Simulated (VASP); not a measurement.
Write the native input for VASP 6.6.1 that does the following.

| Item | Value |
| --- | --- |
| Task | single point |
| Functional | PBE |
| Dispersion | D3(BJ) |
| Potentials or basis | VASP PAW PBE potentials, release 64 (Cu_sv_GW, C, O) |
| Cutoff | 610 eV |
| k mesh | 2 × 2 × 1 |
| Occupations | fermi-dirac, width 0.05 eV |
| Spin | no spin polarisation |
| Dipole correction | no |
| Further INCAR settings | ALGO = Normal; EDIFF = 1e-06; NBANDS = 132; NELMDL = -8 |

The structure of Cu12CO lies in POSCAR:

```
Cu12CO
1.0
    5.1053110000      0.0000000000      0.0000000000
    2.5526550000      4.4213290000      0.0000000000
    0.0000000000      0.0000000000     19.1684690000
Cu C O
12 1 1
Direct
    0.1666599093      0.1666693431      0.0521690073
    0.6666686257      0.1666693431      0.0521690073
    0.1666700955      0.6666773723      0.0521690073
    0.6666592245      0.6666773723      0.0521690073
   -0.1816495303      0.3281592480      0.1581764303
    0.3453182101      0.3039357623      0.1588337598
   -0.2135533850      0.9057457611      0.2097507109
    0.3156288552      0.8316503929      0.1863529111
    0.0855364225     -0.1474895897      0.3078023602
    0.5317774370     -0.0268697489      0.3210532881
    0.0671321313      0.4157121083      0.2807788144
    0.5641808671      0.4177929306      0.2886563345
    0.6589919991      0.5390234475      0.3670402681
    0.6255783642      0.6563863490      0.4231584693
```

One way to write it, as run:

INCAR

```
PREC = Accurate ; ENCUT = 610
EDIFF = 1E-6 ; ISMEAR = -1
SIGMA = 0.05 ; LREAL = False
LASPH = True ; NELM = 120
ALGO = Normal ; ISIF = 2
LWAVE = False ; LCHARG = False
GGA = PE ; IVDW = 12
NBANDS = 132 ; GGA_COMPAT = False
NELMDL = -8
```

KPOINTS

```
Automatic mesh
0
Gamma
  2 2 1
```

Potentials or basis: VASP PAW PBE potentials, release 64 (Cu_sv_GW, C, O).

The run is started by

```bash
$ cat potpaw_PBE.64/Cu_sv_GW/POTCAR potpaw_PBE.64/C/POTCAR potpaw_PBE.64/O/POTCAR > POTCAR
$ mpirun -np 1 vasp_std > vasp.out
```

Results of the run:

The largest force is 1.793 eV/Å, the band gap on the k mesh is zero (bands 119 and 120 overlap by 0.40 eV) and the dispersion energy per atom is -0.329 eV.

Caveat: the k points lie up to 0.71 Å⁻¹ apart; there is no dipole correction, which matters where the two faces differ.

It took 33 min on 1 thread of Intel(R) Xeon(R) Platinum 8259CL CPU @ 2.50GHz (Skylake/Cascade Lake), on a shared host, peak memory 0.71 GiB.
